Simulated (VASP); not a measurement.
A run of VASP 6.6.1 is set up as follows.

The input INCAR:

```
SYSTEM = HfTe2
PREC = Accurate ; ENCUT = 400
EDIFF = 1E-6 ; ISMEAR = 0
SIGMA = 0.1 ; LREAL = .False.
LASPH = .True. ; NELM = 120
ALGO = Normal ; ISIF = 2
LWAVE = .False. ; LCHARG = .False.
LDIPOL = .True. ; IDIPOL = 3
DIPOL = 0.5 0.5 0.304 ; GGA = PE
IVDW = 12 ; NBANDS = 18
GGA_COMPAT = .False. ; NELMDL = -8
```

Contents of KPOINTS:

```
regular mesh
0
Gamma
  9 9 1
  0 0 0
```

The input POSCAR:

```
HfTe2
1.0
    3.9048266119      0.0000000000      0.0000000000
   -1.9524133059      3.3816790433      0.0000000000
    0.0000000000      0.0000000000     19.0899901584
Hf Te
1 2
Direct
    0.0000000000      0.0000000000      0.3035619731
    0.3333333333      0.6666666667      0.3975900509
    0.6666666667      0.3333333333      0.2095338953
```

Potentials or basis: VASP PAW PBE potentials, release 64 (Hf_pv, Te).

Command:

```sh
$ cat potpaw_PBE.64/Hf_pv/POTCAR potpaw_PBE.64/Te/POTCAR > POTCAR
$ mpirun -np 1 vasp_std > vasp.out
```

**Question.** Estimate the dispersion energy per atom.

**Answer.** -0.305 eV.

**Question.** Estimate the largest force.

**Answer.** 0.047 eV/Å.

**Question.** Estimate the band gap on the k mesh.

**Answer.** Zero (bands 11 and 12 overlap by 0.53 eV).

Forces in eV/Å, atoms in the order of the input:
```
Hf   0.000  0.000  0.000
Te   0.000  0.000 -0.047
Te   0.000  0.000  0.047
```

Caveat: spin-orbit coupling is left out, which moves the levels of the heavy elements.

Timing: the PBE+D3(BJ) single point behind this (3 atoms in its input) took 80 s on one MPI rank of Intel Xeon (Emerald Rapids). The host was shared, so the time is rough.
